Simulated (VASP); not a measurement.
# Cr in VASP: further runs, part 2 of 2

VASP 6.6.1. The steps go on from the part before.

## 3. Single point, revPBE, collinear spin, antiferromagnetic start

This run uses another cell than the first one, of 11.95 Å³/atom.

INCAR

```
SYSTEM = Cr
PREC = Accurate
ENCUT = 520
EDIFF = 1E-7
ISMEAR = -1
SIGMA = 0.05
LREAL = .False.
LASPH = .True.
NELM = 150
ALGO = Normal
ISIF = 2
LWAVE = .False.
LCHARG = .False.
ISPIN = 2
MAGMOM = 1.5 -1.5
LORBIT = 11
LMAXMIX = 4
GGA = RE
NBANDS = 23
ISYM = 0
KPAR = 4
```

KPOINTS

```
regular mesh
0
Gamma
  14 14 10
  0 0 0
```

POSCAR

```
Cr
1.0
   -1.7405083105      1.7403958694      1.2013602475
    1.7403958694     -1.7405083105      1.2013602475
    2.8572853600      2.8572853600     -1.2015661836
Cr
2
Direct
    0.9999690298      0.0000309702      1.0000000000
    0.7500309702      0.2499690298      0.5000000000
```

Potentials or basis: VASP PAW PBE potentials, release 64 (Cr_pv).

Run with:

```
$ cat potpaw_PBE.64/Cr_pv/POTCAR > POTCAR
$ mpirun -np 4 vasp_std > vasp.out
```

OUTCAR:

```text
SYSTEM = Cr
   PREC = Accurate
   ENCUT = 520
   EDIFF = 1E-7
   ISMEAR = -1
   LREAL = .False.
   LASPH = .True.
   NELM = 150
   ISIF = 2
   ISPIN = 2
   LORBIT = 11
   GGA = RE
   ISYM = 0

 ion  position               nearest neighbor table
   1  1.000  0.000  0.000-   2 2.44   2 2.44   2 2.44   2 2.44   2 2.97   2 2.97   2 2.97   2 2.97

   2  0.750  0.250  0.500-   1 2.44   1 2.44   1 2.44   1 2.44   1 2.97   1 2.97   1 2.97   1 2.97

IMPORTANT INFORMATION: All symmetrisations will be switched off!
NOSYMM: (Re-)initialisation of all symmetry stuff for point group C_1.

----------------------------------------------------------------------------------------

                                     Primitive cell

  volume of cell :      23.8968

  direct lattice vectors                    reciprocal lattice vectors
    -1.740508311  1.740395869  1.201360248    -0.056128483  0.231153197  0.416203084
     1.740395869 -1.740508311  1.201360248     0.231153197 -0.056128483  0.416203084
     2.857285360  2.857285360 -1.201566184     0.174994716  0.174994716  0.000016379

  length of vectors
     2.738907338  2.738907338  4.215675575     0.479382117  0.479382117  0.247479901

  position of ions in fractional coordinates (direct lattice)
     0.999969030  0.000030970  0.000000000
     0.750030970  0.249969030  0.500000000

  ion indices of the primitive-cell ions
   primitive index   ion index
                 1           1
                 2           2

----------------------------------------------------------------------------------------

 KPOINTS: regular mesh

Automatic generation of k-mesh.
 Grid dimensions read from file:
 generate k-points for:   14   14   10

 Generating k-lattice:

  Cartesian coordinates                     Fractional coordinates (reciprocal lattice)
    -0.004009177  0.016510943  0.029728792     0.071428571 -0.000000000  0.000000000
     0.016510943 -0.004009177  0.029728792    -0.000000000  0.071428571  0.000000000
     0.017499472  0.017499472  0.000001638     0.000000000  0.000000000  0.100000000

  Length of vectors
     0.034241580  0.034241580  0.024747990

[... 98 lines left out ...]
  free energy    TOTEN  =       -17.82886949 eV

  energy without entropy =      -17.81567770  energy(sigma->0) =      -17.82227359

 E-fermi :  10.4238     XC(G=0): -13.3734

 val. band max:       10.4232081177   @ k =   0.1429   0.0714   0.1000
 cond. band min:      10.4247113718   @ k =  -0.3571   0.0714  -0.4000
 fundamental gap:      0.0015032541
 Fermi energy:        10.4237737197

 spin component 1

 k-point     1 :       0.0000    0.0000    0.0000
  band No.  band energies     occupation
      1     -33.0320      1.00000
      2     -32.4952      1.00000
      3     -32.2495      1.00000
      4     -32.1568      1.00000
      5     -32.1521      1.00000
      6     -32.0785      1.00000
[... 613 lines left out ...]
     22      24.2490      0.00000
     23      24.8688      0.00000

 [... further k-points ...]

 spin component 2

 k-point     1 :       0.0000    0.0000    0.0000
  band No.  band energies     occupation
      1     -33.0320      1.00000
      2     -32.4952      1.00000
      3     -32.2495      1.00000
      4     -32.1568      1.00000
      5     -32.1521      1.00000
      6     -32.0785      1.00000
[... 613 lines left out ...]
     22      24.2490      0.00000
     23      24.8688      0.00000

 [... further k-points ...]

------------------------ aborting loop because EDIFF is reached ----------------------------------------

  FORCE on cell =-STRESS in cart. coord.  units (eV):
  Direction    XX          YY          ZZ          XY          YZ          ZX
  --------------------------------------------------------------------------------------
  -------------------------------------------------------------------------------------
  Total       -0.0600992     -0.0600991     -0.0812531     -0.0189710     -0.0001213     -0.0001213
  in kB       -4.0293852     -4.0293778     -5.4476586     -1.2719213     -0.0081348     -0.0081342
  external PRESSURE =      -4.5021405 kB  Pullay stress =       0.0000000 kB

 VOLUME and BASIS-vectors are now :
 -----------------------------------------------------------------------------
  energy-cutoff  :      520.00
  volume of cell :       23.90
      direct lattice vectors                 reciprocal lattice vectors
    -1.740508311  1.740395869  1.201360248    -0.056128483  0.231153197  0.416203084
     1.740395869 -1.740508311  1.201360248     0.231153197 -0.056128483  0.416203084
     2.857285360  2.857285360 -1.201566184     0.174994716  0.174994716  0.000016379

 POSITION                                       TOTAL-FORCE (eV/Angst)
 -----------------------------------------------------------------------------------
     -1.74040      1.74029      1.20136        -0.000144      0.000144      0.000000
      0.55825      2.29892      0.60058         0.000144     -0.000144     -0.000000
 -----------------------------------------------------------------------------------
    total drift:                               -0.000000      0.000000      0.000000

  FREE ENERGIE OF THE ION-ELECTRON SYSTEM (eV)
  ---------------------------------------------------
  free  energy   TOTEN  =       -17.8288694865 eV

  energy  without entropy=      -17.8156777029  energy(sigma->0) =      -17.82227359

 total charge

# of ion       s       p       d       tot
------------------------------------------
    1        0.445   6.379   4.204  11.028
    2        0.445   6.379   4.204  11.028
--------------------------------------------------
tot          0.890  12.757   8.409  22.056

 magnetization (x)

# of ion       s       p       d       tot
------------------------------------------
    1        0.000   0.000   0.000   0.000
    2       -0.000  -0.000  -0.000  -0.000
--------------------------------------------------
tot         -0.000  -0.000   0.000  -0.000
```

OSZICAR:

```text
N       E                     dE             d eps       ncg     rms          rms(c)
DAV:   1     0.246127060214E+03    0.24613E+03   -0.13208E+04 90598   0.128E+03
DAV:   2    -0.123486049766E+02   -0.25848E+03   -0.24895E+03 91795   0.380E+02
DAV:   3    -0.204071461542E+02   -0.80585E+01   -0.80028E+01112214   0.801E+01
[... 11 lines left out ...]
DAV:  15    -0.178288655658E+02   -0.93934E-05   -0.86519E-05111609   0.553E-02    0.839E-03
DAV:  16    -0.178288684835E+02   -0.29177E-05   -0.27218E-05118520   0.325E-02    0.281E-03
DAV:  17    -0.178288692159E+02   -0.73239E-06   -0.14704E-06 93815   0.969E-03    0.113E-03
DAV:  18    -0.178288694354E+02   -0.21954E-06   -0.68232E-08 47623   0.328E-03    0.399E-04
DAV:  19    -0.178288694865E+02   -0.51046E-07   -0.19435E-08 46489   0.127E-03
   1 F= -.17828869E+02 E0= -.17822274E+02  d E =-.131918E-01  mag=     0.0000
```

stdout:

```text
POSCAR found type information on POSCAR Cr
 POSCAR found :  1 types and       2 ions
 scaLAPACK will be used
 -----------------------------------------------------------------------------
|                                                                             |
|                                                                             |
|     You enforced a specific xc type in the INCAR file but a different       |
|     I HOPE YOU KNOW WHAT YOU ARE DOING!                                     |
|                                                                             |
 -----------------------------------------------------------------------------

 LDA part: xc-table for (Slater+PW92), standard interpolation
 POSCAR, INCAR and KPOINTS ok, starting setup
 FFT: planning ... GRIDC
 FFT: planning ... GRID_SOFT
 FFT: planning ... GRID
 WAVECAR not read
 entering main loop
```

Wall time 7.2 min (4 MPI ranks of Oxide Virtual Turin-like, shared host); peak memory 0.71 GiB.

Results:

```yaml
Free_energy: -17.8289 eV
Pressure: -0.5 GPa
Band_gap_on_the_k_mesh: zero (filled and empty bands overlap)
Net_moment: 0.00 μB per cell
Valence_electrons_inside_the_program's_atomic_spheres: Cr 11.03
```

Caveat: an empty level that is flat over the whole mesh can mark a ghost state of the potentials, or a narrow d or f band; the moments typed at the start vanished in this run; the PAW data sets were made with another functional, which shifts forces and pressure a little.
